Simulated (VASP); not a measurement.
# Al8As7 (a cell with a defect) in VASP: single point with PBEsol

Aim: the single point of Al8As7 (a cell with a defect) with PBEsol.

All numbers are computed with VASP 6.6.1; they aren't measurements. Logs are shortened: lines on timing, memory, paths and dates and some standing lists are left out, and cuts for length are marked.

## 1. The cell of the first run

The cell holds a defect, 15 atoms: a = 7.703 Å, b = 7.703 Å, c = 8.007 Å, α = 105.06°, β = 105.06°, γ = 117.37°.

## 2. Single point, PBEsol

Contents of INCAR:

```
SYSTEM = Al8As7
PREC = Accurate ; ENCUT = 400
EDIFF = 1E-6 ; ISMEAR = 0
SIGMA = 0.05 ; LREAL = .FALSE.
LASPH = .TRUE. ; NELM = 120
ALGO = Normal ; ISIF = 2
LWAVE = .FALSE. ; LCHARG = .FALSE.
GGA = PS ; NELECT = 56.0
NBANDS = 42 ; GGA_COMPAT = .FALSE.
```

Contents of KPOINTS:

```
Automatic mesh
0
G
  4 4 4
  0 0 0
```

Contents of POSCAR:

```
Al8As7
1.0
    2.0016620188     -3.4669803162      6.5804237599
    2.0016620188     -3.4669803162     -6.5804237599
    4.0033240377      6.9339606324      0.0000000000
Al As
8 7
Direct
    0.3501605029      0.3524626343      0.1660962107
    0.7940698995      0.8334121987      0.1662957811
    0.3178381562      0.3312667747      0.6694220324
    0.8371878676      0.8318456585      0.6767186361
    0.9497658953      0.3960400058      0.3760930739
    0.4824080824      0.9938328968      0.3335534393
    0.8863967571      0.3745672575      0.7997297233
    0.4379107481      0.9221601090      0.8349363657
   -0.3908355901      0.2627141139      0.1257117555
    0.4893562709      0.1318867391      0.6449703891
    0.0382422053      0.6559864643      0.6932481142
    0.1213421843      0.2015338284      0.3239004228
    0.5944992076      0.7471503189      0.3513592922
    0.0975783538      0.2244461713      0.8404655000
    0.6021191993      0.7159883098      0.8308326358
```

Potentials or basis: VASP PAW PBE potentials, release 64 (Al, As).

Started as:

```bash
> cat potpaw_PBE.64/Al/POTCAR potpaw_PBE.64/As/POTCAR > POTCAR
> mpirun -np 1 vasp_std > vasp.out
```

OUTCAR:

```text
SYSTEM = Al8As7
   PREC = Accurate
   ENCUT = 400
   EDIFF = 1E-6
   ISMEAR = 0
   LREAL = .FALSE.
   LASPH = .TRUE.
   NELM = 120
   ISIF = 2
   GGA = PS
   NELECT = 56.0

 ion  position               nearest neighbor table
   1  0.350  0.352  0.166-  14 2.41  13 2.43   9 2.46  12 2.47
   2  0.794  0.833  0.166-  15 2.38  13 2.40  12 2.43
   3  0.318  0.331  0.669-  15 2.41  12 2.44  14 2.44  10 2.45
   4  0.837  0.832  0.677-  15 2.42  14 2.43  11 2.48  13 2.48
   5  0.950  0.396  0.376-   9 2.38  12 2.44  11 2.47   6 3.35
   6  0.482  0.994  0.334-  10 2.42  13 2.44   9 2.96   5 3.35
   7  0.886  0.375  0.800-  14 2.40  11 2.44  10 2.44
   8  0.438  0.922  0.835-  15 2.44  10 2.47   9 2.47  11 2.48
   9  0.609  0.263  0.126-   5 2.38   1 2.46   8 2.47   6 2.96
  10  0.489  0.132  0.645-   6 2.42   7 2.44   3 2.45   8 2.47
  11  0.038  0.656  0.693-   7 2.44   5 2.47   8 2.48   4 2.48
  12  0.121  0.202  0.324-   2 2.43   3 2.44   5 2.44   1 2.47
  13  0.594  0.747  0.351-   2 2.40   1 2.43   6 2.44   4 2.48
  14  0.098  0.224  0.840-   7 2.40   1 2.41   4 2.43   3 2.44
  15  0.602  0.716  0.831-   2 2.38   3 2.41   4 2.42   8 2.44

  LATTYP: Found a face centered orthorhombic cell.
 ALAT       =     8.0066480753
 B/A-ratio  =     1.6437399766
 C/A-ratio  =     1.7320508076

  Lattice vectors:

 A1 = (   6.0049860565,   3.4669803162,  -6.5804237599)
 A2 = (   8.0066480753,   0.0000000000,   0.0000000000)
 A3 = (   2.0016620188,  -3.4669803162,  -6.5804237599)

Analysis of symmetry for initial positions (statically):
=====================================================================
 Subroutine PRICEL returns:
 Original cell was already a primitive cell.

 Routine SETGRP: Setting up the symmetry group for a
 face centered orthorhombic supercell.

 Subroutine GETGRP returns: Found  1 space group operations
 (whereof  1 operations were pure point group operations)
 out of a pool of  8 trial point group operations.

The static configuration has the point symmetry C_1 .

Analysis of symmetry for dynamics (positions and initial velocities):
=====================================================================
 Subroutine PRICEL returns:
 Original cell was already a primitive cell.

 Routine SETGRP: Setting up the symmetry group for a
 face centered orthorhombic supercell.

[... 144 lines left out ...]
   EFERMI =   0.00;   METHOD = LEGACY
   ISMEAR =     0;   SIGMA  =   0.05  broadening in eV -4-tet -1-fermi 0-gaus
   EFERMI_NEDOS =   21; number of points for ismear=-14 and -15
   IALGO  =     38    algorithm
   IMIX   =      4    mixing-type and parameters
     AMIX     =   0.40;   BMIX     =  1.00
     AMIX_MAG =   1.60;   BMIX_MAG =  1.00
  volume/ion in A,a.u.               =      24.36       164.36
  Fermi-wavevector in a.u.,A,eV,Ry     =   0.876144  1.655672 10.444218  0.767628
  Thomas-Fermi vector in A             =   1.995913
   LORBIT       =      0    0 simple, 1 ext, 2 COOP (PROOUT), +10 PAW based schemes
   GGA     = PS    functional components
   LHFCALC =     F    Hartree Fock is set to
   AEXX    =    0.0000 exact exchange contribution
   IVDW    =     0    specifies the selected vdW correction
   LEPSILON=     F    determine dielectric tensor
   LRPA    =     F    only Hartree local field effects (RPA)
 non-spin polarized calculation
 Gauss-broadening in eV      SIGMA  =   0.05
  energy-cutoff  :      400.00
  volume of cell :      365.33
 maximum number of plane-waves:      6682
   NGX = 25   NGY = 25   NGZ = 27

 number of electron      55.9999999 magnetization

 Free energy of the ion-electron system (eV)
  ---------------------------------------------------
  ext. energy  EPLUGINS =         0.00000000
  ---------------------------------------------------
  free energy    TOTEN  =       -82.03574956 eV

  energy without entropy =      -82.03510904  energy(sigma->0) =      -82.03542930

 E-fermi :   3.1320     XC(G=0):  -8.6280

 val. band max:        3.0902261332   @ k =   0.0000   0.0000   0.0000
 cond. band min:       3.1649445260   @ k =   0.0000   0.0000   0.0000
 fundamental gap:      0.0747183928
 Fermi energy:         3.1320474057

 k-point     1 :       0.0000    0.0000    0.0000
  band No.  band energies     occupation
      1      -8.3853      2.00000
      2      -7.1744      2.00000
      3      -7.0288      2.00000
      4      -6.9293      2.00000
      5      -6.8732      2.00000
      6      -6.7832      2.00000
[... 1021 lines left out ...]
     39       7.2447      0.00000
     40       7.3872      0.00000

 [... further k-points ...]

 [bands above 40 left out]

------------------------ aborting loop because EDIFF is reached ----------------------------------------

  FORCE on cell =-STRESS in cart. coord.  units (eV):
  Direction    XX          YY          ZZ          XY          YZ          ZX
  --------------------------------------------------------------------------------------
  -------------------------------------------------------------------------------------
  Total      -19.6561830    -24.6124346    -21.9312079      0.1961773     -0.8650455      0.4613829
  in kB      -86.2032808   -107.9391972    -96.1805289      0.8603464     -3.7937052      2.0234202
  external PRESSURE =     -96.7743356 kB  Pullay stress =       0.0000000 kB

 VOLUME and BASIS-vectors are now :
 -----------------------------------------------------------------------------
  energy-cutoff  :      400.00
  volume of cell :      365.33
      direct lattice vectors                 reciprocal lattice vectors
     2.001662019 -3.466980316  6.580423760     0.124896210 -0.072108861  0.075982949
     2.001662019 -3.466980316 -6.580423760     0.124896210 -0.072108861 -0.075982949
     4.003324038  6.933960632  0.000000000     0.124896210  0.072108861  0.000000000

 POSITION                                       TOTAL-FORCE (eV/Angst)
 -----------------------------------------------------------------------------------
      2.07135     -1.28428     -0.01515        -0.042219      0.097470     -0.206021
      3.92341     -4.48936     -0.25889         0.113287     -0.133571     -0.375776
      3.97920      2.39131     -0.08837         0.016322      0.021081      0.054494
      6.04996     -1.09417      0.03515         0.011911     -0.071531      0.003787
      4.19947     -2.05807      3.64375         0.160665      0.207143      0.095121
      4.29026     -2.80525     -3.36539         0.384489     -0.807898     -0.079262
      5.72560      1.17356      3.36806        -0.298016     -0.260392      0.043728
      6.06492      1.07408     -3.18657        -0.153388     -0.016736      0.101665
      2.24847     -2.15111      2.27979        -0.297890      1.139894      0.296980
      3.82554      2.31836      2.35230        -0.044719      0.073845      0.066449
      4.16491      2.40008     -4.06502         0.095870     -0.121635     -0.128592
      1.94297      1.12651     -0.52770         0.174825     -0.081436     -0.029575
      4.09213     -2.21516     -1.00451        -0.102370     -0.039082      0.049619
      4.00924      4.71130     -0.83484         0.067381      0.023712      0.025511
      5.96450      1.19111     -0.74931        -0.086148     -0.030864      0.081872
 -----------------------------------------------------------------------------------
    total drift:                                0.000066      0.000068      0.001058

  FREE ENERGIE OF THE ION-ELECTRON SYSTEM (eV)
  ---------------------------------------------------
  free  energy   TOTEN  =       -82.0357495586 eV

  energy  without entropy=      -82.0351090416  energy(sigma->0) =      -82.03542930
```

OSZICAR:

```text
N       E                     dE             d eps       ncg     rms          rms(c)
DAV:   1     0.136254057112E+03    0.13625E+03   -0.17284E+04  3024   0.865E+02
DAV:   2    -0.669529564488E+02   -0.20321E+03   -0.19353E+03  3750   0.143E+02
DAV:   3    -0.838174603555E+02   -0.16865E+02   -0.16718E+02  3744   0.420E+01
DAV:   4    -0.841723311112E+02   -0.35487E+00   -0.35431E+00  3936   0.704E+00
DAV:   5    -0.841795244092E+02   -0.71933E-02   -0.71918E-02  4088   0.104E+00    0.905E+00
DAV:   6    -0.826434075239E+02    0.15361E+01   -0.22034E+00  3592   0.422E+00    0.504E+00
DAV:   7    -0.820596873054E+02    0.58372E+00   -0.23011E+00  3712   0.422E+00    0.156E+00
DAV:   8    -0.820404349791E+02    0.19252E-01   -0.28564E-01  3456   0.173E+00    0.858E-01
DAV:   9    -0.820345424982E+02    0.58925E-02   -0.33271E-02  3760   0.631E-01    0.291E-01
DAV:  10    -0.820350932572E+02   -0.55076E-03   -0.28344E-03  3480   0.187E-01    0.186E-01
DAV:  11    -0.820356905557E+02   -0.59730E-03   -0.13827E-03  3440   0.120E-01    0.643E-02
DAV:  12    -0.820356346741E+02    0.55882E-04   -0.18628E-04  3958   0.533E-02    0.464E-02
DAV:  13    -0.820357439892E+02   -0.10932E-03   -0.20837E-04  3206   0.445E-02    0.162E-02
DAV:  14    -0.820357427788E+02    0.12105E-05   -0.25905E-05  3880   0.201E-02    0.623E-03
DAV:  15    -0.820357491710E+02   -0.63922E-05   -0.15293E-05  3222   0.122E-02    0.218E-03
DAV:  16    -0.820357495586E+02   -0.38765E-06   -0.63034E-07  2904   0.327E-03
   1 F= -.82035750E+02 E0= -.82035429E+02  d E =-.640517E-03
```

Run time: 10 min. Hardware: 1 thread of Oxide Virtual Turin-like, shared host; peak memory 0.49 GiB.

What came out:

* Free energy: -82.0357 eV
* Largest force: 1.215 eV/Å

Forces on the atoms (eV/Å):
```
Al  -0.042  0.097 -0.206
Al   0.113 -0.134 -0.376
Al   0.016  0.021  0.054
Al   0.012 -0.072  0.004
Al   0.161  0.207  0.095
Al   0.384 -0.808 -0.079
Al  -0.298 -0.260  0.044
Al  -0.153 -0.017  0.102
As  -0.298  1.140  0.297
As  -0.045  0.074  0.066
As   0.096 -0.122 -0.129
As   0.175 -0.081 -0.030
As  -0.102 -0.039  0.050
As   0.067  0.024  0.026
As  -0.086 -0.031  0.082
```

Caveat: the cell carries a net charge on a neutralising background, which shifts energy and pressure; the cell is charged against a uniform background, so pressure and absolute levels hang on convention; the PAW data sets were made with another functional, which shifts forces and pressure a little.
